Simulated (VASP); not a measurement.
**Ir4W: single point with PBE**

The system is Ir4W.

```
Ir W
1.0
     5.21007    0.00000    0.00000
    -2.60504    4.51206    0.00000
     0.00000    0.00000    4.73736
Ir W
4 1
Direct
  0.50000 0.00000 0.00000
  0.00000 0.50000 0.00000
  0.50000 0.50000 0.00000
  0.00000 0.00000 0.50000
  0.00000 0.00000 0.00000
```

The cell was generated, and may not be a known phase.

| Item | Value |
| --- | --- |
| Program | VASP 6.6.1 |
| Task | single point |
| Functional | PBE |
| Potentials or basis | VASP PAW PBE potentials, release 64 (Ir, W_sv) |
| Cutoff | 500 eV |
| k mesh | 5 × 5 × 3 |
| Occupations | gaussian, width 0.2 eV |
| Spin | no spin polarisation |
| Dipole correction | no |
| Further INCAR settings | ALGO = Normal; EDIFF = 1e-06; NBANDS = 33 |

The pressure is 0.4 GPa. The band gap on the k mesh is zero (bands 25 and 26 overlap by 1.39 eV).

Stress tensor (GPa, compression positive):
```
0.14 0.00 0.00
0.00 0.14 0.00
0.00 0.00 1.07
```

Levels at points of the mesh, in eV from the Fermi level:
```csv
k point,band 21,band 22,band 23,band 24,band 25,band 26,band 27,band 28,band 29,band 30
"(0.00, 0.00, 0.00)",0.19,0.19,0.47,0.47,1.18,1.56,1.84,1.84,2.35,2.59
```

Run time: 79 s on 1 thread of AMD EPYC (Zen 3) (shared host), peak memory 0.2 GiB.

Caveat: the k points lie up to 0.44 Å⁻¹ apart, too coarse for converged energies and pressures of a metal; spin-orbit coupling is left out, which moves the levels of the heavy elements.
